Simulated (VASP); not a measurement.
HBr: single point with PBEsol

HBr:

```
CELL_PARAMETERS angstrom
5.20085 0.00000 0.00000
0.00000 5.20085 0.00000
0.00000 0.00000 3.34490
ATOMIC_POSITIONS crystal
H 0.00000 0.00000 0.00000
H 0.50000 0.50000 0.50000
Br 0.00000 0.00000 0.50000
Br 0.50000 0.50000 0.00000
```

This cell differs from its parent crystal: biaxial strain in the a-b plane: -4.5 %, then relaxed in part.

```
Program                : VASP 6.6.1
Task                   : single point
Functional             : PBEsol
Potentials or basis    : VASP PAW PBE potentials, release 64 (H, Br)
Cutoff                 : 520 eV
k mesh                 : 6 × 6 × 8
Occupations            : gaussian, width 0.02 eV
Spin                   : no spin polarisation
Dipole correction      : no
Further INCAR settings : ALGO = Normal; EDIFF = 1e-06; NBANDS = 16
```

```
Pressure               : 0.2 GPa
Band gap on the k mesh : 1.21 eV
```

Stress tensor (GPa, compression positive):
```
0.23 0.00 0.00
0.00 0.23 0.00
0.00 0.00 0.02
```

Levels at points of the mesh, in eV from the valence-band top:
```tsv
k point	band 4	band 5	band 6	band 7	band 8	band 9	band 10	band 11	band 12	band 13
(0.00, 0.00, 0.00)	-1.69	-0.72	-0.42	-0.27	-0.27	1.21	1.61	5.95	7.08	9.58
(0.50, 0.00, 0.00)	-1.25	-1.05	-1.05	-0.57	-0.57	1.41	1.41	8.33	8.33	11.30
(0.50, 0.50, 0.00)	-2.12	-0.56	-0.56	-0.08	-0.08	1.42	1.42	8.80	8.80	10.44
(0.00, 0.00, 0.50)	-7.22	-0.31	-0.31	-0.31	-0.31	8.98	8.98	8.98	8.98	9.16
(0.50, 0.00, 0.50)	-7.23	-0.38	-0.38	-0.27	-0.27	7.19	7.19	8.24	8.24	11.89
(0.50, 0.50, 0.50)	-7.21	-0.47	-0.47	-0.47	-0.47	8.41	8.41	8.41	8.41	11.44
```

Wall time 25 s on 1 thread of Intel(R) Xeon(R) 6975P-C (Granite Rapids), on a shared host, peak memory 0.23 GiB.

Caveat: the cell differs from its parent crystal (biaxial strain in the a-b plane: -4.5 %, then relaxed in part); the PAW data sets were made with another functional, which shifts forces and pressure a little. A k mesh can miss the band edges.
